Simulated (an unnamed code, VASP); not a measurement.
# One calculation of Li2P, two programs

```xyz
6
Lattice="4.3342 0.0000 0.0000 0.0000 5.2899 0.0000 0.0000 0.0000 3.3023" Properties=species:S:1:pos:R:3 pbc="T T T"
Li    0.8686    2.0033    0.0000
Li    3.4657    3.2866    0.0000
Li    3.0357    0.6417    1.6512
Li    1.2985    4.6482    1.6512
P     0.0000    0.0000    0.0000
P     2.1671    2.6450    1.6512
```

Alike in both runs: task relaxation of cell and atoms; functional PBE; k mesh 4 × 4 × 6; occupations gaussian, width 0.1 eV; no spin polarisation.

|  | VASP | unnamed code |
| --- | --- | --- |
| version | VASP 6.6.1 | unnamed code |
| potentials or method | VASP PAW PBE potentials, release 64 (Li_sv, P), cutoff 600 eV | scalar-relativistic, plane waves, PAW |
| valence electrons in the cell | 22 | 22 |

```csv
,VASP,unnamed code,unnamed code less VASP
"gap on the k mesh at the Fermi level, each at its own relaxed structure (eV)",none,none,-
relaxed volume (Å³/atom),16.97,13.43,-3.545
relaxed cell length with the largest relative difference (Å),5.453,3.984,-1.4694
```

A gap of «none» marks a metal or a gap that the smearing closes. One of these differences is far larger than is usual between the two programs; its cause wasn't traced.

The k mesh is coarse, so the values compare programs but aren't converged. Noted on VASP's run: the cutoff is short for stress, so the pressure is rough; the volume moved by over 15 %.

How long it took:

|  | VASP | unnamed code |
| --- | --- | --- |
| wall time | not given | 41 s |
| run on | 1 core | 1 thread |
| processor | Intel Xeon 6975P-C (Granite Rapids) | Intel Xeon 6975P-C (Granite Rapids) |
| launch command | `mpirun -np 1 vasp_std > vasp.out` | `dft run input.yaml --threads 1 --pin off --max-ram 2560MiB --backend cpu --events-out ev --progress --plain --runs-dir out` |

Each run was timed once on a shared host, so it is rough. The unnamed code's time covers its whole relaxation, of 22 steps. The unnamed code was a development build.
